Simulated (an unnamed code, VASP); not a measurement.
## TaTe in VASP and in the unnamed code

File INCAR:

```
SYSTEM = TaTe
PREC = Accurate
ENCUT = 520
EDIFF = 1E-6
ISMEAR = 0
SIGMA = 0.05
LREAL = .FALSE.
LASPH = .TRUE.
NELM = 150
ALGO = Normal
ISIF = 2
LWAVE = .FALSE.
LCHARG = .FALSE.
ISPIN = 2
MAGMOM = 1.39 0
LORBIT = 11
LMAXMIX = 4
GGA = PE
NBANDS = 20
```

Contents of KPOINTS:

```
Automatic mesh
0
G
  10 10 10
  0 0 0
```

The input POSCAR:

```
TaTe
1.0
    0.0315992787      3.1599278669      3.1599278669
    3.1599278669      0.0315992787      3.1599278669
    3.1915271456      3.1915271456      0.0000000000
Ta Te
1 1
Direct
    0.0000000000      0.0000000000      0.0000000000
    0.2500000000      0.2500000000      0.2500000000
```

Input for the unnamed code:

```yaml
crystal:
  lattice:
    - [0.0315992787, 3.1599278669, 3.1599278669]
    - [3.1599278669, 0.0315992787, 3.1599278669]
    - [3.1915271456, 3.1915271456, 0.0]
  atoms:
    - { symbol: Ta, position: [0.0, 0.0, 0.0], spin: 1.39 }
    - { symbol: Te, position: [0.25, 0.25, 0.25] }
basis:
  ecutwfc: 420
  ecutrho_ratio: 4
kpoints:
  mp_grid: { grid: [10, 10, 10] }
hamiltonian:
  xc: pbe
scf:
  occupations: { method: gaussian, width: 0.05 }
output:
  forces: true
  stress: true
  eigenvalues: true
  populations: true
magnetization:
  spin_polarized: true
```

Change from the starting cell: strain e6 = +0.02, atoms carried along.

Alike in both runs: task single point; functional PBE; k mesh 10 × 10 × 10; occupations gaussian, width 0.05 eV; collinear spin.

|  | VASP | unnamed code |
| --- | --- | --- |
| version | VASP 6.6.1 | unnamed code |
| potentials or method | VASP PAW PBE potentials, release 64 (Ta_pv, Te) | scalar-relativistic, plane waves, PAW |
| plane-wave cutoff (eV) | 520 | 420 |
| valence electrons in the cell | 17 | 29 |

```csv
,VASP,unnamed code,unnamed code less VASP
gap on the k mesh at the Fermi level (eV),none,none,-
pressure (GPa),0.0,0.0,-0.01
"traceless stress, the component that is largest in VASP (GPa)",-1.11,-1.11,-0.005
rms of the force components (eV/Å),0.157,0.157,+0.0003
net moment per atom (μB),1.03,1.03,0.000
size of the moment on the site where the two differ most (μB),1.41,1.25,-0.159
```

Site moments also hang on the region over which each program counts them. Atom by atom the forces differ by 0.000 eV/Å (rms over components). A gap of «none» marks a metal or a gap that the smearing closes. VASP's potentials hold 17 valence electrons a cell and the unnamed code's 29, so a difference there can come from the potentials and not from the codes.

Neither program's run includes spin-orbit coupling.

How long it took:

|  | VASP | unnamed code |
| --- | --- | --- |
| wall time | not given | 59 s |
| run on | 1 core | 2 threads |
| processor | Intel Xeon Platinum 8488C (Sapphire Rapids) | Arm Neoverse N1 |
| launch command | `mpirun -np 1 vasp_std > vasp.out` | `dft run input.yaml --threads 2 --pin off --max-ram 2662MiB --backend cpu --events-out ev --progress --plain --runs-dir out` |

Each time is that of a single run on a host shared with other jobs, which can slow it. A time includes anything else that the run computed. The unnamed code was a development build.
